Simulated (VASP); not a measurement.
A run of VASP 6.6.1 is set up as follows.

The input INCAR:

```
SYSTEM = CdS
  PREC = Accurate
  ENCUT = 500
  EDIFF = 1E-6
  ISMEAR = 0
  SIGMA = 0.02
  LREAL = .False.
  LASPH = .True.
  NELM = 120
  ALGO = Normal
  ISIF = 2
  LWAVE = .False.
  LCHARG = .True.
  GGA = PE
  LELF = .True.
  LVHAR = .True.
  NBANDS = 16
  GGA_COMPAT = .False.
```

The input KPOINTS:

```
Automatic mesh
0
Gamma
  8 8 8
  0 0 0
```

POSCAR

```
CdS
1.0
    0.0000000000      2.9634773873      2.9634773873
    2.9634773873      0.0000000000      2.9634773873
    2.9634773873      2.9634773873      0.0000000000
Cd S
1 1
Direct
    0.0000000000      0.0000000000      0.0000000000
    0.2500000000      0.2500000000      0.2500000000
```

Potentials or basis: VASP PAW PBE potentials, release 64 (Cd, S).

Command:

```sh
$ cat potpaw_PBE.64/Cd/POTCAR potpaw_PBE.64/S/POTCAR > POTCAR
$ mpirun -np 1 vasp_std > vasp.out
```

Question: What does it give for the band gap on the k mesh?

Answer: 1.04 eV.

Question: Estimate the pressure.

Answer: 0.3 GPa.

The PBE single point behind this (2 atoms in its input) needed 24 s (wall time) on one MPI rank of Intel Xeon 8481C. The host was shared, so the time is rough.
